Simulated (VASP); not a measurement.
Here is a VASP 6.6.1 calculation.

The input INCAR:

```
SYSTEM = ZrIn2Te2
ALGO = Normal
EDIFF = 1E-6
ENCUT = 500
GGA = PE
GGA_COMPAT = .False.
ISIF = 2
ISMEAR = 0
LASPH = .True.
LCHARG = .False.
LREAL = .False.
LWAVE = .False.
NBANDS = 33
NELM = 120
PREC = Accurate
SIGMA = 0.2
```

The input KPOINTS:

```
k-points
0
Gamma
  3 5 3
  0 0 0
```

Contents of POSCAR:

```
ZrIn2Te2
1.0
    7.4297012198      0.0000000000      0.7692407280
    0.0000000000      3.7988518710      0.0000000000
   -2.7802728997      0.0000000000      5.0871341025
Zr In Te
1 2 2
Direct
    0.1128531750      0.5000000000      0.7865457351
    0.3464778191      0.5000000000      0.3397033348
    0.8795346619      0.5000000000      1.1070348417
    0.4075289611      0.0000000000      0.7808725607
    0.8181048928      0.0000000000      0.4868541777
```

Potentials or basis: VASP PAW PBE potentials, release 64 (Zr_sv, In_d, Te).

Run with:

```bash
$ cat potpaw_PBE.64/Zr_sv/POTCAR potpaw_PBE.64/In_d/POTCAR potpaw_PBE.64/Te/POTCAR > POTCAR
$ mpirun -np 1 vasp_std > vasp.out
```

Problem. Predict the band gap on the k mesh.

Solution. Zero (bands 25 and 26 overlap by 0.12 eV).

Problem. What does it give for the pressure?

Solution. 0.0 GPa.

Problem. Estimate the largest force.

Solution. 0.011 eV/Å.

Stress tensor (GPa, compression positive):
```
 0.12  0.00  0.05
 0.00 -0.02  0.00
 0.05  0.00  0.00
```

Caveat: the k points lie up to 0.39 Å⁻¹ apart; spin-orbit coupling is left out, which moves the levels of the heavy elements.

Timing: the PBE single point behind this (5 atoms in its input) needed 2.7 min (wall time) on one MPI rank of Intel Xeon 8481C. The host was shared, so the time is rough.
